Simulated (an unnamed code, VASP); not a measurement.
One calculation of Au, two programs

```
CELL_PARAMETERS angstrom
2.63130 0.00000 0.00000
0.00000 2.63130 0.00000
0.00000 0.00000 2.63130
ATOMIC_POSITIONS crystal
Au 0.00000 0.00000 0.00000
```

Alike in both runs: task single point; functional LDA; k mesh 13 × 13 × 13; occupations fermi-dirac, width 0.1 eV; no spin polarisation.

```csv
,VASP,unnamed code
version,VASP 6.6.1,unnamed code
potentials or method,"VASP PAW LDA potentials, release 64 (Au), cutoff 520 eV","plane waves (420 eV) with PAW, scalar-relativistic"
valence electrons in the cell,11,19
```

|  | VASP | unnamed code | unnamed code less VASP |
| --- | --- | --- | --- |
| pressure (GPa) | 7.4 | 6.9 | -0.55 |

LDA's correlation is that of Perdew and Zunger in VASP and of Perdew and Wang (1992) in the unnamed code. VASP's potentials hold 11 valence electrons a cell and the unnamed code's 19, so a difference there can come from the potentials and not from the codes.

Spin-orbit coupling is off throughout.

Run times:

|  | VASP | unnamed code |
| --- | --- | --- |
| wall time | not given | 0.99 s |
| run on | 1 core | 2 threads |
| processor | AMD EPYC 7R13 (Zen 3) | Arm Neoverse V1 |
| launch command | `mpirun -np 1 vasp_std > vasp.out` | `dft run input.yaml --threads 2 --pin off --max-ram 5120MiB --backend cpu --events-out ev --progress --plain --runs-dir out` |

Each run was timed once on a shared host, so it is rough. A time includes anything else that the run computed. The unnamed code was a development build. These times show the scale of the cost.
